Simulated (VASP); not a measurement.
# TiSi in VASP: further runs, part 2 of 3

VASP 6.6.1.

## Step 3: Single point, LDA

INCAR

```
PREC = Accurate ; ENCUT = 500
EDIFF = 1E-6 ; ISMEAR = -1
SIGMA = 0.1 ; LREAL = F
LASPH = T ; NELM = 120
ALGO = Normal ; ISIF = 2
LWAVE = F ; LCHARG = T
GGA = CA ; LELF = T
LVHAR = T ; NBANDS = 15
GGA_COMPAT = F
```

KPOINTS

```
regular mesh
0
Gamma
  4 5 5
```

POSCAR

```
TiSi
1.0
    3.7989490000      0.0000000000      0.0000000000
    0.0000000000      1.8066970000      2.1394810000
    0.0000000000     -1.8066970000      2.1394810000
Ti Si
1 1
Direct
    0.0055342604      0.0186982905      0.0311745762
    0.5041692694      0.5415254854      0.5539311289
```

Potentials or basis: VASP PAW LDA potentials, release 64 (Ti_sv, Si).

Launch:

```bash
> cat potpaw_LDA.64/Ti_sv/POTCAR potpaw_LDA.64/Si/POTCAR > POTCAR
> mpirun -np 1 vasp_std > vasp.out
```

OUTCAR:

```text
PREC = Accurate
   ENCUT = 500
   EDIFF = 1E-6
   ISMEAR = -1
   LREAL = F
   LASPH = T
   NELM = 120
   ISIF = 2
   GGA = CA

 ion  position               nearest neighbor table
   1  0.006  0.019  0.031-   2 2.62   2 2.62   2 2.63   2 2.63   2 2.79   2 2.79   2 2.93   2 2.94

   2  0.504  0.542  0.554-   1 2.62   1 2.62   1 2.63   1 2.63   1 2.79   1 2.79   1 2.93   1 2.94

  LATTYP: Found a base centered orthorhombic cell.
 ALAT       =     3.6133940000
 B/A-ratio  =     1.1841946934
 C/A-ratio  =     1.0513519976

  Lattice vectors:

 A1 = (   0.0000000000,   1.8066970000,  -2.1394810000)
 A2 = (   0.0000000000,   1.8066970000,   2.1394810000)
 A3 = (   3.7989490000,   0.0000000000,   0.0000000000)

Analysis of symmetry for initial positions (statically):
=====================================================================
 Subroutine PRICEL returns:
 Original cell was already a primitive cell.

 Routine SETGRP: Setting up the symmetry group for a
 base centered orthorhombic supercell.

 Subroutine GETGRP returns: Found  1 space group operations
 (whereof  1 operations were pure point group operations)
 out of a pool of  8 trial point group operations.

The static configuration has the point symmetry C_1 .

Analysis of symmetry for dynamics (positions and initial velocities):
=====================================================================
 Subroutine PRICEL returns:
 Original cell was already a primitive cell.

 Routine SETGRP: Setting up the symmetry group for a
 base centered orthorhombic supercell.

 Subroutine GETGRP returns: Found  1 space group operations
 (whereof  1 operations were pure point group operations)
 out of a pool of  8 trial point group operations.

The dynamic configuration has the point symmetry C_1 .

 Subroutine INISYM returns: Found  1 space group operations
 (whereof  1 operations are pure point group operations),
 and found     1 'primitive' translations

[... 118 lines left out ...]
   LORBIT       =      0    0 simple, 1 ext, 2 COOP (PROOUT), +10 PAW based schemes
   GGA     = CA    functional components
   LHFCALC =     F    Hartree Fock is set to
   AEXX    =    0.0000 exact exchange contribution
   IVDW    =     0    specifies the selected vdW correction
   LEPSILON=     F    determine dielectric tensor
   LRPA    =     F    only Hartree local field effects (RPA)
 non-spin polarized calculation
  energy-cutoff  :      500.00
  volume of cell :       29.37
 maximum number of plane-waves:       760
   NGX = 13   NGY = 11   NGZ = 11

 number of electron      15.9999999 magnetization

 Free energy of the ion-electron system (eV)
  ---------------------------------------------------
  ext. energy  EPLUGINS =         0.00000000
  ---------------------------------------------------
  free energy    TOTEN  =       -15.68446026 eV

  energy without entropy =      -15.62676367  energy(sigma->0) =      -15.65561197

 E-fermi :   9.7769     XC(G=0): -11.9090

 val. band max:        9.7464653209   @ k =  -0.2500  -0.2000  -0.4000
 cond. band min:       9.7824306781   @ k =   0.0000   0.4000   0.4000
 fundamental gap:      0.0359653572
 Fermi energy:         9.7768554702

 k-point     1 :       0.0000    0.0000    0.0000
  band No.  band energies     occupation
      1     -46.1360      2.00000
      2     -22.9134      2.00000
      3     -22.5185      2.00000
      4     -22.4218      2.00000
      5      -1.6749      2.00000
      6       7.5317      2.00000
      7       8.3701      2.00000
      8       8.7989      1.99989
      9      11.4971      0.00000
     10      12.1696      0.00000
     11      12.6185      0.00000
     12      15.0317      0.00000
     13      15.8482      0.00000
     14      16.3051      0.00000
[... 401 lines left out ...]
      2     -22.9360      2.00000
      3     -22.8291      2.00000
      4     -22.6094      2.00000
      5       1.5095      2.00000
      6       6.0860      2.00000
      7       7.8038      2.00000
      8       9.7155      1.29746
      9       9.8462      0.66666
     10      10.7713      0.00010
     11      13.2072      0.00000
     12      14.6715      0.00000
     13      15.4725      0.00000
     14      16.2610      0.00000
     15      18.6103      0.00000

 [... further k-points ...]
[... 5 lines left out ...]
  --------------------------------------------------------------------------------------
  -------------------------------------------------------------------------------------
  Total       -1.7898556     -1.0652375     -1.1923235      0.0000795      0.0000034     -0.0083997
  in kB      -97.6430539    -58.1125349    -65.0455313      0.0043349      0.0001878     -0.4582353
  external PRESSURE =     -73.6003734 kB  Pullay stress =       0.0000000 kB

 VOLUME and BASIS-vectors are now :
 -----------------------------------------------------------------------------
  energy-cutoff  :      500.00
  volume of cell :       29.37
      direct lattice vectors                 reciprocal lattice vectors
     3.798949000  0.000000000  0.000000000     0.263230699  0.000000000  0.000000000
     0.000000000  1.806697000  2.139481000     0.000000000  0.276748121  0.233701538
     0.000000000 -1.806697000  2.139481000     0.000000000 -0.276748121  0.233701538

 POSITION                                       TOTAL-FORCE (eV/Angst)
 -----------------------------------------------------------------------------------
      0.02102     -0.02254      0.10670        -0.037234      0.000771      0.054752
      1.91531     -0.02241      2.34371         0.037234     -0.000771     -0.054752
 -----------------------------------------------------------------------------------
    total drift:                               -0.000237      0.000005     -0.000140

  FREE ENERGIE OF THE ION-ELECTRON SYSTEM (eV)
  ---------------------------------------------------
  free  energy   TOTEN  =       -15.6844602643 eV

  energy  without entropy=      -15.6267636684  energy(sigma->0) =      -15.65561197
```

Run time: 14 s. Hardware: 1 thread of Intel Xeon 8259CL, shared host; peak memory 0.13 GiB.

What came out:

```yaml
Free_energy: -15.6845 eV
Pressure: -7.4 GPa
Largest_force: 0.066 eV/Å
Band_gap_on_the_k_mesh: zero (bands 8 and 9 overlap by 1.14 eV)
```

Forces on the atoms (eV/Å):
```
Ti  -0.037  0.001  0.055
Si   0.037 -0.001 -0.055
```

Caveat: the k points lie up to 0.46 Å⁻¹ apart, too coarse for converged energies and pressures of a metal.

## Step 4: Single point, LDA

INCAR

```
  PREC = Accurate
  ENCUT = 500
  EDIFF = 1E-6
  ISMEAR = -1
  SIGMA = 0.1
  LREAL = F
  LASPH = T
  NELM = 120
  ALGO = Normal
  ISIF = 2
  LWAVE = F
  LCHARG = F
  GGA = CA
  NBANDS = 15
  GGA_COMPAT = F
```

KPOINTS is that of step 3.

POSCAR

```
TiSi
1.0
    3.7989490000      0.0000000000      0.0000000000
    0.0000000000      1.8066970000      2.1394810000
    0.0000000000     -1.8066970000      2.1394810000
Ti Si
1 1
Direct
    0.0060300744      0.0192958026      0.0318444339
    0.5036733157      0.5409278820      0.5532614130
```

Launch:

```bash
> cat potpaw_LDA.64/Ti_sv/POTCAR potpaw_LDA.64/Si/POTCAR > POTCAR
> mpirun -np 1 vasp_std > vasp.out
```

Run time: 14 s. Hardware: 1 thread of Intel Xeon 8259CL, shared host; peak memory 0.13 GiB.

The run converged. Its results:

```
Free energy            : -15.6846 eV
Pressure               : -7.4 GPa
Largest force          : 0.082 eV/Å
Band gap on the k mesh : zero (bands 8 and 9 overlap by 1.14 eV)
```

Forces in eV/Å, atoms in the order of the input:
```
Ti  -0.064  0.002  0.051
Si   0.064 -0.002 -0.051
```

Stress tensor (GPa, compression positive):
```
-9.78  0.00 -0.08
 0.00 -5.81  0.00
-0.08  0.00 -6.51
```

Levels at points of the mesh, in eV from the Fermi level:
| k point | band 4 | band 5 | band 6 | band 7 | band 8 | band 9 | band 10 | band 11 | band 12 | band 13 |
| --- | --- | --- | --- | --- | --- | --- | --- | --- | --- | --- |
| (0.00, 0.00, 0.00) | -32.20 | -11.45 | -2.25 | -1.41 | -0.98 | 1.72 | 2.39 | 2.84 | 5.25 | 6.07 |
| (0.50, 0.00, 0.00) | -32.20 | -10.09 | -6.25 | -0.68 | 0.66 | 0.69 | 1.78 | 2.93 | 7.18 | 8.00 |

Caveat: the k points lie up to 0.46 Å⁻¹ apart, too coarse for converged energies and pressures of a metal.

(Part 2 of 3 ends here.)

The gap in the log of VASP goes by the Fermi energy; the results here count the filled bands.